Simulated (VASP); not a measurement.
Here is a VASP 6.6.1 calculation.

The input POSCAR:

```
Mg4Se3O
1.0
   -2.8170420071      2.8170420071      5.4539503554
    2.8170420071     -2.8170420071      5.4539503554
    2.8170420071      2.8170420071     -5.4539503554
O Mg Se
1 4 3
Direct
    0.0000000000      0.0000000000      0.0000000000
    0.6838837435      0.6838837435      0.5832853305
    0.8994015870      0.3161162565      0.0000000000
    0.1005984130      0.1005984130      0.4167146695
    0.3161162565      0.8994015870      0.0000000000
    0.2500000000      0.7500000000      0.5000000000
    0.5000000000      0.5000000000      0.0000000000
    0.7500000000      0.2500000000      0.5000000000
```

The input INCAR.step1:

```
SYSTEM = Mg4Se3O
  PREC = Accurate
  ENCUT = 520
  ISMEAR = 0
  SIGMA = 0.01
  LREAL = .FALSE.
  LASPH = .TRUE.
  NELM = 80
  NBANDS = 26
  GGA = PE
  ALGO = Normal
  EDIFF = 1E-4
  LWAVE = .TRUE.
  LCHARG = .FALSE.
```

The input INCAR.step2:

```
SYSTEM = Mg4Se3O
  PREC = Accurate
  ENCUT = 520
  EDIFF = 1E-6
  ISMEAR = 0
  SIGMA = 0.01
  LREAL = .FALSE.
  LASPH = .TRUE.
  NELM = 80
  ALGO = Normal
  ISIF = 2
  LWAVE = .FALSE.
  LCHARG = .FALSE.
  METAGGA = R2SCAN
  LMIXTAU = .TRUE.
  NBANDS = 26
  ISTART = 1
```

File KPOINTS:

```
Automatic mesh
0
G
  6 6 6
  0 0 0
```

Potentials or basis: VASP PAW PBE potentials, release 64 (O, Mg, Se).

Command:

```sh
$ cat potpaw_PBE.64/O/POTCAR potpaw_PBE.64/Mg/POTCAR potpaw_PBE.64/Se/POTCAR > POTCAR
$ cp INCAR.step1 INCAR
$ mpirun -np 1 vasp_std > vasp.out
$ cp INCAR.step2 INCAR
$ mpirun -np 1 vasp_std > vasp.out
```

Problem. Estimate the pressure.

Solution. -0.3 GPa.

Problem. Predict the band gap on the k mesh.

Solution. 2.25 eV (least direct gap 2.31 eV).

Forces on the atoms (eV/Å):
```
O    0.000  0.000  0.000
Mg   0.004  0.004  0.002
Mg  -0.004  0.004 -0.002
Mg  -0.004 -0.004  0.002
Mg   0.004 -0.004 -0.002
Se   0.000  0.000  0.000
Se   0.000  0.000  0.000
Se   0.000  0.000  0.000
```

Caveat: the PAW data sets were made with another functional, which shifts forces and pressure a little. A k mesh can miss the band edges.

Time and hardware: the r2SCAN single point behind this (8 atoms in its input) took 6.3 min of wall time on one MPI rank of Intel Xeon 6975P-C (Granite Rapids). The host was shared with other jobs, which can slow a run.
